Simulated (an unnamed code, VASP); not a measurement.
**BN in VASP and in the unnamed code**

The input POSCAR:

```
BN
1.0
    0.0000000000      1.8011970000      1.8011970000
    1.8011970000      0.0000000000      1.8011970000
    1.8011970000      1.8011970000      0.0000000000
B N
1 1
Direct
    0.0000000000      0.0000000000      0.0000000000
    0.2500000000      0.2500000000      0.2500000000
```

INCAR.step1

```
PREC = Accurate
ENCUT = 1460
ISMEAR = 0
SIGMA = 0.01
LREAL = F
LASPH = T
NELM = 120
NBANDS = 11
GGA = PE
ALGO = Normal
EDIFF = 1E-5
LWAVE = T
LCHARG = F
GGA_COMPAT = F
```

INCAR.step2

```
PREC = Accurate
ENCUT = 1460
EDIFF = 1E-6
ISMEAR = 0
SIGMA = 0.01
LREAL = F
LASPH = T
NELM = 120
ALGO = Normal
ISIF = 2
LWAVE = F
LCHARG = F
METAGGA = R2SCAN
LMIXTAU = T
NBANDS = 11
ISTART = 1
GGA_COMPAT = F
```

KPOINTS

```
regular mesh
0
Gamma
  12 12 12
```

Input for the unnamed code:

```yaml
crystal:
  lattice:
    - [0.0, 1.801197, 1.801197]
    - [1.801197, 0.0, 1.801197]
    - [1.801197, 1.801197, 0.0]
  atoms:
    - { symbol: B, position: [0.0, 0.0, 0.0] }
    - { symbol: "N", position: [0.25, 0.25, 0.25] }
scf:
  occupations: { method: fixed }
output:
  stress: true
hamiltonian:
  xc: r2scan
kpoints:
  mp_grid: { grid: [12, 12, 12] }
```

Alike in both runs: task single point; functional r2SCAN; k mesh 12 × 12 × 12; no spin polarisation.

|  | VASP | unnamed code |
| --- | --- | --- |
| version | VASP 6.6.1 | unnamed code |
| potentials or method | VASP PAW PBE potentials, release 64 (B_h, N_h) | scalar-relativistic, plane waves, PAW |
| plane-wave cutoff (eV) | 1460 | 500 |
| occupations | gaussian, width 0.01 eV | fixed |
| valence electrons in the cell | 8 | 8 |

VASP gave:

| Property | Result |
| --- | --- |
| pressure (GPa) | 1.9 |

Q: Which values does the unnamed code return?

A: Pressure (GPa): 2.4.

VASP's potentials were made for PBE, not for r2SCAN.

How long it took:

|  | VASP | unnamed code |
| --- | --- | --- |
| wall time | not given | 2 s |
| run on | 1 core | 2 threads |
| processor | Intel Xeon Platinum 8259CL (Skylake/Cascade Lake) | Intel Xeon at 2.3 GHz |
| launch command | `mpirun -np 1 vasp_std > vasp.out` | `dft run input.yaml --threads 2 --pin off --max-ram 8192MiB --backend cpu --events-out ev --progress --plain --runs-dir out` |

Each run was timed once on a host shared with other jobs, which can slow it. A run may also have computed things that aren't shown. The unnamed code was a development build.
